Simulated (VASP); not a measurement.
The system is BeCdO2.

```xyz
4
Lattice="2.9641 0.0000 0.0000 0.0000 2.9641 0.0000 0.0000 0.0000 4.8164" Properties=species:S:1:pos:R:3 pbc="T T T"
Be    0.0000    0.0000    0.0000
O     0.0000    1.4820    0.8332
O     1.4820    0.0000    3.9833
Cd    1.4820    1.4820    2.4082
```

This cell differs from its parent crystal: biaxial xy strain -0.6%.

Base run:

| Property | Result |
| --- | --- |
| Program | VASP 6.6.1 |
| Functional | PBE |
| Potentials or basis | VASP PAW PBE potentials, release 64 (Be, O, Cd) |
| Cutoff | 600 eV |
| k mesh | 8 × 8 × 6 |
| Occupations | fermi-dirac, width 0.02 eV |
| Spin | no spin polarisation |

Its results: band gap on the k mesh 1.03 eV; pressure 7.6 GPa; largest force 0.319 eV/Å.

Q: The run is repeated on the same cell with these changes: functional from PBE to r2SCAN; cutoff from 600 eV to 660 eV; occupations from fermi-dirac, width 0.02 eV to gaussian, width 0.01 eV. What comes out?

A: Band gap on the k mesh 1.45 eV; pressure 3.4 GPa; largest force 0.140 eV/Å.

Caveats: the cell stands under pressure; the PAW data sets were made with another functional, which shifts forces and pressure a little (at least some runs).

Wall time of the runs with 4 atoms in the input: PBE single point, 57 s; r2SCAN single point, 6.2 min. They ran on one MPI rank of Intel Xeon (Emerald Rapids). Launch command: `mpirun -np 1 vasp_std > vasp.out`. The times give a sense of scale, and aren't a controlled comparison. The hosts were shared with other jobs.
